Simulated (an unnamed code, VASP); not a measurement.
## Si2W: VASP beside the unnamed code

POSCAR

```
Si2W
1.0
   -1.6056465504      1.6056465504      3.9023080979
    1.6056465504     -1.6056465504      3.9023080979
    1.6056465504      1.6056465504     -3.9023080979
Si W
2 1
Direct
    0.3348248949      0.3348248949      0.0000000000
    0.6651751051      0.6651751051      0.0000000000
    0.0000000000      0.0000000000      0.0000000000
```

Contents of INCAR.step1:

```
SYSTEM = Si2W
ALGO = Normal ; EDIFF = 1E-5
ENCUT = 550 ; GGA = PE
GGA_COMPAT = .False. ; ISMEAR = 0
LASPH = .True. ; LCHARG = .False.
LREAL = .False. ; LWAVE = .True.
NBANDS = 18 ; NELM = 120
PREC = Accurate ; SIGMA = 0.15
```

The input INCAR.step2:

```
SYSTEM = Si2W
ALGO = Normal ; EDIFF = 1E-6
ENCUT = 550 ; GGA_COMPAT = .False.
ISIF = 2 ; ISMEAR = 0
ISTART = 1 ; LASPH = .True.
LCHARG = .False. ; LMIXTAU = .True.
LREAL = .False. ; LWAVE = .False.
METAGGA = R2SCAN ; NBANDS = 18
NELM = 120 ; PREC = Accurate
SIGMA = 0.15
```

KPOINTS

```
k-points
0
Gamma
  20 20 20
  0 0 0
```

Input for the unnamed code:

```yaml
crystal:
  lattice:
    - [-1.6056465504, 1.6056465504, 3.9023080979]
    - [1.6056465504, -1.6056465504, 3.9023080979]
    - [1.6056465504, 1.6056465504, -3.9023080979]
  atoms:
    - { symbol: Si, position: [0.3348248949, 0.3348248949, 0.0] }
    - { symbol: Si, position: [0.6651751051, 0.6651751051, 0.0] }
    - { symbol: W, position: [0.0, 0.0, 0.0] }
basis:
  ecutwfc: 500
kpoints:
  mp_grid: { grid: [20, 20, 20] }
hamiltonian:
  xc: r2scan
scf:
  occupations: { method: gaussian, width: 0.15 }
output:
  forces: true
  stress: true
  eigenvalues: true
```

Alike in both runs: task single point; functional r2SCAN; k mesh 20 × 20 × 20; occupations gaussian, width 0.15 eV; no spin polarisation.

|  | VASP | unnamed code |
| --- | --- | --- |
| version | VASP 6.6.1 | unnamed code |
| potentials or method | VASP PAW PBE potentials, release 64 (Si, W_sv) | scalar-relativistic, plane waves, PAW |
| plane-wave cutoff (eV) | 550 | 500 |
| valence electrons in the cell | 22 | 22 |

|  | VASP | unnamed code | unnamed code less VASP |
| --- | --- | --- | --- |
| gap on the k mesh at the Fermi level (eV) | none | none | - |
| pressure (GPa) | 0.3 | 0.0 | -0.26 |
| traceless stress, the component that is largest in VASP (GPa) | -0.21 | -0.03 | +0.176 |

VASP's potentials were made for PBE, not for r2SCAN. A gap of «none» marks a metal or a gap that the smearing closes.

Neither program's run includes spin-orbit coupling.

Run times:

|  | VASP | unnamed code |
| --- | --- | --- |
| wall time | not given | 105 s |
| run on | 1 core | 1 thread |
| processor | Intel Xeon 8259CL | Intel Xeon at 2.5 GHz (Skylake/Cascade Lake) |
| launch command | `mpirun -np 1 vasp_std > vasp.out` | `dft run input.yaml --threads 1 --pin off --max-ram 2560MiB --backend cpu --events-out ev --progress --plain --runs-dir out` |

Each time is that of a single run on a host shared with other jobs, which can slow it. A time includes anything else that the run computed. The unnamed code was a development build. These times show the scale of the cost.
